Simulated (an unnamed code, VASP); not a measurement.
## Two plane-wave programs on Ag

```
Ag
1.0
     0.00000    2.00462    2.00462
     2.00462    0.00000    2.00462
     2.00462    2.00462    0.00000
Ag
1
Cartesian
  0.0000 0.0000 0.0000
```

Alike in both runs: functional LDA; k mesh 8 × 8 × 8; occupations gaussian, width 0.1 eV; no spin polarisation.

The unnamed code relaxed the structure, and its values are those at the end. VASP's run is a single point on that final structure, the one shown.

```csv
,VASP,unnamed code
version,VASP 6.6.1,unnamed code
potentials or method,"VASP PAW LDA potentials, release 64 (Ag)","scalar-relativistic, plane waves, PAW"
plane-wave cutoff (eV),520,420
valence electrons in the cell,11,19
```

|  | VASP | unnamed code | unnamed code less VASP |
| --- | --- | --- | --- |
| gap on the k mesh at the Fermi level (eV) | none | none | - |
| pressure (GPa) | 0.1 | 0.0 | -0.09 |

The unnamed code warns that its potentials were made for another functional, while VASP's fit it. LDA's correlation is that of Perdew and Zunger in VASP and of Perdew and Wang (1992) in the unnamed code. A gap of «none» marks a metal or a gap that the smearing closes. VASP's potentials hold 11 valence electrons a cell and the unnamed code's 19, so a difference there can come from the potentials and not from the codes.

How long it took:

- unnamed code: 1.2 s of wall time on 4 threads of an Arm Neoverse V1, started by `dft run input.yaml --threads 4 --pin off --max-ram 10240MiB --backend cpu --events-out ev --progress --plain --runs-dir out`.

Each time is that of a single run on a shared host, so it is rough. The unnamed code's time covers its whole relaxation, of 5 steps. The unnamed code was a development build.
